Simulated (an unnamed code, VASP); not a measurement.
## One calculation of Ge, two programs

Contents of INCAR:

```
SYSTEM = Ge
ALGO = Normal
EDIFF = 1E-6
ENCUT = 500
GGA_COMPAT = .FALSE.
ISIF = 2
ISMEAR = 0
LASPH = .TRUE.
LCHARG = .FALSE.
LREAL = .FALSE.
LWAVE = .FALSE.
NBANDS = 21
NELM = 120
PREC = Accurate
SIGMA = 0.15
```

File KPOINTS:

```
k-points
0
G
  22 22 22
  0 0 0
```

Contents of POSCAR:

```
Ge
1.0
   -2.5744897190      2.5744897190      1.3974126432
    2.5744897190     -2.5744897190      1.3974126432
    2.5744897190      2.5744897190     -1.3974126432
Ge
2
Direct
    0.2500000000      0.7500000000      0.5000000000
    0.5000000000      0.5000000000      0.0000000000
```

Input for the unnamed code:

```yaml
crystal:
  lattice:
    - [-2.574489719, 2.574489719, 1.3974126432]
    - [2.574489719, -2.574489719, 1.3974126432]
    - [2.574489719, 2.574489719, -1.3974126432]
  atoms:
    - { symbol: Ge, position: [0.25, 0.75, 0.5] }
    - { symbol: Ge, position: [0.5, 0.5, 0.0] }
basis:
  ecutwfc: 420
kpoints:
  mp_grid: { grid: [22, 22, 22] }
hamiltonian:
  xc: lda
scf:
  occupations: { method: gaussian, width: 0.15 }
output:
  forces: true
  stress: true
  eigenvalues: true
```

Alike in both runs: task single point; functional LDA; k mesh 22 × 22 × 22; occupations gaussian, width 0.15 eV; no spin polarisation.

|  | VASP | unnamed code |
| --- | --- | --- |
| version | VASP 6.6.1 | unnamed code |
| potentials or method | VASP PAW LDA potentials, release 64 (Ge_d) | scalar-relativistic, plane waves, PAW |
| plane-wave cutoff (eV) | 500 | 420 |
| valence electrons in the cell | 28 | 28 |

```csv
,VASP,unnamed code,unnamed code less VASP
gap on the k mesh at the Fermi level (eV),none,none,-
pressure (GPa),-2.6,-2.6,+0.05
"traceless stress, the component that is largest in VASP (GPa)",0.53,0.52,-0.010
```

LDA's correlation is that of Perdew and Zunger in VASP and of Perdew and Wang (1992) in the unnamed code. A gap of «none» marks a metal or a gap that the smearing closes.

Time and hardware:

- unnamed code: 35 s of wall time on 1 thread (processor not recorded), started by `dft run input.yaml --threads 1 --pin off --max-ram 1228MiB --backend cpu --events-out ev --progress --plain --runs-dir out`.

Each run was timed once on a host shared with other jobs, which can slow it. A run may also have computed things that aren't shown. The unnamed code was a development build.
